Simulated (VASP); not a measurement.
Input of a VASP 6.6.1 run:

File INCAR:

```
SYSTEM = MgGa6N8
PREC     = Accurate       ! precision mode
ENCUT    = 620            ! plane-wave cutoff, eV
EDIFF    = 1E-6           ! SCF threshold, eV
ISMEAR   = -1             ! smearing method
SIGMA    = 0.05           ! smearing width, eV
LREAL    = Auto         
LASPH    = .True.         ! aspherical terms in the spheres
NELM     = 120            ! most SCF steps
ALGO     = Normal         ! electronic algorithm
ISIF     = 2              ! what is computed and relaxed
LWAVE    = .False.        ! write WAVECAR
LCHARG   = .True.         ! write CHGCAR
LELF     = .True.         ! ELF
LVHAR    = .True.       
NBANDS   = 77             ! bands
GGA_COMPAT= .False.
```

KPOINTS

```
Automatic mesh
0
Gamma
  2 2 2
  0 0 0
```

POSCAR

```
MgGa6N8
1.0
   -3.1889300000     -5.5233890000      0.0000000000
    4.7833960000     -2.7616950000      0.0000000000
    0.0000000000      0.0000000000      5.1923570000
Ga N Mg
6 8 1
Direct
    0.4921734886      0.6773097252      0.5047682421
    0.2474386277      0.1249860209      0.5379341680
    0.2506941866      0.8347628255      0.9971367701
   -0.0024094968      0.6720188469      0.5045981537
    0.0063265676      0.3337826296      0.9906927633
    0.7531568669      0.8268044432      1.0017811068
    0.4981523509      0.6904123064      0.8626493822
    0.3489135292      0.3960869705      0.3406256878
    0.2473640577      0.1607836916      0.8793043784
    0.2428462204      0.8441019818      0.3660411154
    0.0059288011      0.6643462308      0.8679013384
    0.1389192568      0.3952967152      0.3366927260
    0.7666617009      0.1602256660      0.9728624475
    0.7454942512      0.7073985012      0.3428420820
    0.5083400812      0.3450159653      0.9950864282
```

Potentials or basis: VASP PAW LDA potentials, release 64 (Ga_d, N, Mg_sv).

The run is started by

```console
$ cat potpaw_LDA.64/Ga_d/POTCAR potpaw_LDA.64/N/POTCAR potpaw_LDA.64/Mg_sv/POTCAR > POTCAR
$ mpirun -np 1 vasp_std > vasp.out
```

(1) Predict the pressure.

(2) Estimate the largest force.

(3) Estimate the band gap on the k mesh.

Answers

(1) 6.5 GPa.

(2) 0.292 eV/Å.

(3) zero (bands 64 and 65 overlap by 0.19 eV).

Caveat: the k points lie up to 0.61 Å⁻¹ apart.

Run time: the LDA single point behind this (15 atoms in its input) took 7 min on one MPI rank of Intel Xeon Platinum 8259CL (Skylake/Cascade Lake). The host was shared with other jobs, which can slow a run.
